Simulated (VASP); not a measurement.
# WS2 in VASP: single point with PBE+D3(BJ)

Aim: the single point of WS2 with PBE+D3(BJ).

Everything below comes from runs of VASP 6.6.1. Logs are shortened: lines on timing, memory, paths and dates and some standing lists are left out, and cuts for length are marked.

## Step 1: The cell of the first run

The cell holds a slab with vacuum, 3 atoms: a = 3.159 Å, b = 3.159 Å, c = 21.130 Å, α = 90.00°, β = 90.00°, γ = 120.00°.

## Step 2: Single point, PBE+D3(BJ)

The input, INCAR:

```
SYSTEM = WS2
  PREC = Accurate
  ENCUT = 400
  EDIFF = 1E-6
  ISMEAR = 0
  SIGMA = 0.05
  LREAL = .False.
  LASPH = .True.
  NELM = 120
  ALGO = Normal
  ISIF = 2
  LWAVE = .False.
  LCHARG = .False.
  LDIPOL = .True.
  IDIPOL = 3
  DIPOL = 0.5 0.5 0.500
  GGA = PE
  IVDW = 12
  NBANDS = 20
  GGA_COMPAT = .False.
  NELMDL = -8
```

The input, KPOINTS:

```
Automatic mesh
0
Gamma
  12 12 1
  0 0 0
```

The input, POSCAR:

```
WS2
1.0
    3.1592997723     -0.0000000029      0.0000000000
   -1.5796498837      2.7360338625      0.0000000000
    0.0000000000      0.0000000000     21.1303552196
S W
2 1
Direct
    0.3333333333      0.6666666667      0.4257080418
    0.3333333333      0.6666666667      0.5748839875
    0.6666666667      0.3333333333      0.5002976007
```

Potentials or basis: VASP PAW PBE potentials, release 64 (S, W_sv).

On the command line:

```
> cat potpaw_PBE.64/S/POTCAR potpaw_PBE.64/W_sv/POTCAR > POTCAR
> mpirun -np 1 vasp_std > vasp.out
```

OUTCAR:

```text
SYSTEM = WS2
   PREC = Accurate
   ENCUT = 400
   EDIFF = 1E-6
   ISMEAR = 0
   LREAL = .False.
   LASPH = .True.
   NELM = 120
   ISIF = 2
   GGA = PE
   IVDW = 12
   NELMDL = -8
 IVDW          = 12

 ion  position               nearest neighbor table
   1  0.333  0.667  0.426-   3 2.41   3 2.41   3 2.41
   2  0.333  0.667  0.575-   3 2.41   3 2.41   3 2.41
   3  0.667  0.333  0.500-   2 2.41   2 2.41   2 2.41   1 2.41   1 2.41   1 2.41

  LATTYP: Found a hexagonal cell.
 ALAT       =     3.1592997723
 C/A-ratio  =     6.6883033401

  Lattice vectors:

 A1 = (   3.1592997723,  -0.0000000029,   0.0000000000)
 A2 = (  -1.5796498837,   2.7360338625,   0.0000000000)
 A3 = (   0.0000000000,   0.0000000000,  21.1303552196)

Analysis of symmetry for initial positions (statically):
=====================================================================
 Subroutine PRICEL returns:
 Original cell was already a primitive cell.

 Routine SETGRP: Setting up the symmetry group for a
 hexagonal supercell.

 Subroutine GETGRP returns: Found 12 space group operations
 (whereof  6 operations were pure point group operations)
 out of a pool of 24 trial point group operations.

The static configuration has the point symmetry C_3v.
 The point group associated with its full space group is D_3h.

Analysis of symmetry for dynamics (positions and initial velocities):
=====================================================================
 Subroutine PRICEL returns:
 Original cell was already a primitive cell.

 Routine SETGRP: Setting up the symmetry group for a
 hexagonal supercell.

 Subroutine GETGRP returns: Found 12 space group operations
 (whereof  6 operations were pure point group operations)
 out of a pool of 24 trial point group operations.

The dynamic configuration has the point symmetry C_3v.
 The point group associated with its full space group is D_3h.

 Subroutine INISYM returns: Found 12 space group operations
 (whereof  6 operations are pure point group operations),
 and found     1 'primitive' translations

----------------------------------------------------------------------------------------

                                     Primitive cell

  volume of cell :     182.6498

  direct lattice vectors                    reciprocal lattice vectors
     3.159299772 -0.000000003  0.000000000     0.316525836  0.182746276  0.000000000
    -1.579649884  2.736033862  0.000000000     0.000000000  0.365492553  0.000000000
     0.000000000  0.000000000 21.130355220     0.000000000  0.000000000  0.047325281

  length of vectors
     3.159299772  3.159299772 21.130355220     0.365492553  0.365492553  0.047325281

  position of ions in fractional coordinates (direct lattice)
     0.333333333  0.666666667  0.425708042
     0.333333333  0.666666667  0.574883988
     0.666666667  0.333333333  0.500297601

  ion indices of the primitive-cell ions
   primitive index   ion index
                 1           1
                 2           2
                 3           3

----------------------------------------------------------------------------------------

 KPOINTS: Automatic mesh

Automatic generation of k-mesh.
 Grid dimensions read from file:
 generate k-points for:   12   12    1

 Generating k-lattice:

  Cartesian coordinates                     Fractional coordinates (reciprocal lattice)
     0.026377153  0.015228856  0.000000000     0.083333333  0.000000000  0.000000000
     0.000000000  0.030457713  0.000000000     0.000000000  0.083333333  0.000000000
     0.000000000  0.000000000  0.047325281     0.000000000  0.000000000  1.000000000

  Length of vectors
     0.030457713  0.030457713  0.047325281

  Shift w.r.t. Gamma in fractional coordinates (k-lattice)
     0.000000000  0.000000000  0.000000000

 Subroutine IBZKPT returns following result:
 ===========================================

 Found     19 irreducible k-points:

 Following reciprocal coordinates:
            Coordinates               Weight
  0.000000  0.000000  0.000000      1.000000
  0.083333 -0.000000  0.000000      6.000000
  0.166667  0.000000  0.000000      6.000000
  0.250000  0.000000  0.000000      6.000000
  0.333333 -0.000000  0.000000      6.000000
  0.416667 -0.000000  0.000000      6.000000
[... 11 lines left out ...]
  0.333333  0.250000  0.000000     12.000000
  0.333333  0.333333  0.000000      2.000000
   k-points           NKPTS =     19   k-points in BZ     NKDIM =     19   number of bands    NBANDS=     20
   number of dos      NEDOS =    301   number of ions     NIONS =      3
   total plane-waves  NPLWV =  80640
   dimension x,y,z NGX =    24 NGY =   24 NGZ =  140
   dimension x,y,z NGXF=    48 NGYF=   48 NGZF=  280
   ions per type =               2   1
   NGX,Y,Z   is equivalent  to a cutoff of  12.63, 12.63, 11.01 a.u.
   NGXF,Y,Z  is equivalent  to a cutoff of  25.26, 25.26, 22.03 a.u.
 SYSTEM =  WS2
   PREC   = accura    normal or accurate (medium, high low for compatibility)
   ISTART =      0    job   : 0-new  1-cont  2-samecut
   ICHARG =      2    charge: 1-file 2-atom 10-const
   ISPIN  =      1    spin polarized calculation?
   LNONCOLLINEAR =      F non collinear calculations
   LSORBIT =      F    spin-orbit coupling
   LASPH  =      T    aspherical Exc in radial PAW
   ENCUT  =  400.0 eV  29.40 Ry    5.42 a.u.   5.15  5.15 34.46*2*pi/ulx,y,z
   NELM   =    120;   NELMIN=  2; NELMDL= -8     # of ELM steps
   EDIFF  = 0.1E-05   stopping-criterion for ELM
   LREAL  =      F    real-space projection
   EDIFFG = 0.1E-04   stopping-criterion for IOM
   NSW    =      0    number of steps for IOM
   IBRION =     -1    ionic relax: 0-MD 1-quasi-New 2-CG
   NFREE  =      0    steps in history (QN), initial steepest desc. (CG)
   ISIF   =      2    stress and relaxation
   ISYM   =      2    0-nonsym 1-usesym 2-fastsym
   POTIM  = 0.5000    time-step for ionic-motion
   TEBEG  =    0.0;   TEEND  =   0.0 temperature during run
   PSTRESS=    0.0 pullay stress
   NELECT =      26.0000    total number of electrons
   NUPDOWN=      -1.0000    fix difference up-down
   EMIN   =  10.00;   EMAX   =-10.00  energy-range for DOS
   EFERMI =   0.00;   METHOD = LEGACY
   ISMEAR =     0;   SIGMA  =   0.05  broadening in eV -4-tet -1-fermi 0-gaus
   EFERMI_NEDOS =   21; number of points for ismear=-14 and -15
   IALGO  =     38    algorithm
   IMIX   =      4    mixing-type and parameters
     AMIX     =   0.40;   BMIX     =  1.00
     AMIX_MAG =   1.60;   BMIX_MAG =  1.00
  volume/ion in A,a.u.               =      60.88       410.86
  Fermi-wavevector in a.u.,A,eV,Ry     =   0.854790  1.615319  9.941320  0.730666
  Thomas-Fermi vector in A             =   1.971441
   LORBIT       =      0    0 simple, 1 ext, 2 COOP (PROOUT), +10 PAW based schemes
   GGA     = PE    functional components
   LHFCALC =     F    Hartree Fock is set to
   AEXX    =    0.0000 exact exchange contribution
   IVDW    =    12    specifies the selected vdW correction
   LEPSILON=     F    determine dielectric tensor
   LRPA    =     F    only Hartree local field effects (RPA)
 non-spin polarized calculation
 Gauss-broadening in eV      SIGMA  =   0.05
  energy-cutoff  :      400.00
  volume of cell :      182.65
 maximum number of plane-waves:      3341
 NGX is ok and might be reduce to    24

 dipolmoment           0.000000      0.000000     -0.000000 electrons x Angstroem

 number of electron      25.9999995 magnetization

 dipolmoment           0.000000      0.000000      0.000454 electrons x Angstroem

 Free energy of the ion-electron system (eV)
  ---------------------------------------------------
  ext. energy  EPLUGINS =         0.00000000
  ---------------------------------------------------
  free energy    TOTEN  =       -23.66504030 eV

  energy without entropy =      -23.66504030  energy(sigma->0) =      -23.66504030

 E-fermi :  -1.6096     XC(G=0):  -3.6974

 val. band max:       -2.0103235839   @ k =   0.3333   0.3333   0.0000
 cond. band min:      -0.0864376411   @ k =   0.3333   0.3333   0.0000
 fundamental gap:      1.9238859428
 Fermi energy:        -1.6095859219

 k-point     1 :       0.0000    0.0000    0.0000
  band No.  band energies     occupation
      1     -76.0183      2.00000
      2     -40.2689      2.00000
      3     -40.0949      2.00000
      4     -40.0949      2.00000
      5     -16.8344      2.00000
      6     -15.2102      2.00000
[... 12 lines left out ...]
     19       3.3165      0.00000
     20       3.5931      0.00000

 k-point     2 :       0.0833   -0.0000    0.0000
  band No.  band energies     occupation
      1     -76.0170      2.00000
      2     -40.2645      2.00000
      3     -40.1195      2.00000
      4     -40.1006      2.00000
      5     -16.7170      2.00000
      6     -15.1660      2.00000
[... 12 lines left out ...]
     19       3.4573      0.00000
     20       3.9172      0.00000

 k-point     3 :       0.1667    0.0000    0.0000
  band No.  band energies     occupation
      1     -76.0136      2.00000
      2     -40.2524      2.00000
      3     -40.1860      2.00000
      4     -40.1161      2.00000
      5     -16.3822      2.00000
      6     -15.0404      2.00000
[... 12 lines left out ...]
     19       3.8642      0.00000
     20       4.4539      0.00000

 k-point     4 :       0.2500    0.0000    0.0000
  band No.  band energies     occupation
      1     -76.0090      2.00000
      2     -40.2757      2.00000
      3     -40.2359      2.00000
      4     -40.1373      2.00000
      5     -15.8840      2.00000
      6     -14.8554      2.00000
[... 314 lines left out ...]
 k-point    18 :       0.3333    0.2500    0.0000
  band No.  band energies     occupation
      1     -75.9980      2.00000
      2     -40.3897      2.00000
      3     -40.2831      2.00000
      4     -40.1966      2.00000
      5     -14.4092      2.00000
      6     -14.2917      2.00000
[... 12 lines left out ...]
     19       5.7679      0.00000
     20       7.1165      0.00000

 k-point    19 :       0.3333    0.3333    0.0000
  band No.  band energies     occupation
      1     -75.9974      2.00000
      2     -40.3610      2.00000
      3     -40.3267      2.00000
      4     -40.1944      2.00000
      5     -14.3125      2.00000
      6     -14.2472      2.00000
[... 12 lines left out ...]
     19       5.1480      0.00000
     20       7.3256      0.00000

------------------------ aborting loop because EDIFF is reached ----------------------------------------

 vacuum level on the upper side and lower side of the slab       (xc-potential included)        -0.213        -0.223

 Edisp (eV)   -0.93075

 E8    (eV) :    -0.4184

  FORCE on cell =-STRESS in cart. coord.  units (eV):
  Direction    XX          YY          ZZ          XY          YZ          ZX
  --------------------------------------------------------------------------------------
  -------------------------------------------------------------------------------------
  Total      -0.00476    -0.00476    -0.01615     0.00000    -0.00000     0.00000
  in kB      -0.04179    -0.04179    -0.14171     0.00000    -0.00000     0.00000
  external pressure =       -0.08 kB  Pullay stress =        0.00 kB

 VOLUME and BASIS-vectors are now :
 -----------------------------------------------------------------------------
  energy-cutoff  :      400.00
  volume of cell :      182.65
      direct lattice vectors                 reciprocal lattice vectors
     3.159299772 -0.000000003  0.000000000     0.316525836  0.182746276  0.000000000
    -1.579649884  2.736033862  0.000000000     0.000000000  0.365492553  0.000000000
     0.000000000  0.000000000 21.130355220     0.000000000  0.000000000  0.047325281

 POSITION                                       TOTAL-FORCE (eV/Angst)
 -----------------------------------------------------------------------------------
      0.00000      1.82402      8.99536        -0.000000      0.000000     -0.005071
      0.00000      1.82402     12.14750        -0.000000     -0.000000      0.005071
      1.57965      0.91201     10.57147         0.000000      0.000000      0.000000
 -----------------------------------------------------------------------------------
    total drift:                                0.000000      0.000000      0.067314

  FREE ENERGIE OF THE ION-ELECTRON SYSTEM (eV)
  ---------------------------------------------------
  free  energy   TOTEN  =       -24.5957897261 eV

  energy  without entropy=      -24.5957897261  energy(sigma->0) =      -24.59578973

 vacuum level on the upper side and lower side of the slab         3.465         3.456
```

Run time: 75 s. Hardware: 1 thread of Intel Xeon (Emerald Rapids), shared host; peak memory 0.28 GiB.

What came out:

```
Free energy                : -24.5958 eV
Largest force              : 0.005 eV/Å
Band gap on the k mesh     : 1.92 eV
Dispersion energy per atom : -0.310 eV
```

Forces in eV/Å, atoms in the order of the input:
```
S    0.000  0.000 -0.005
S    0.000  0.000  0.005
W    0.000  0.000  0.000
```

Caveat: spin-orbit coupling is left out, which moves the levels of the heavy elements.
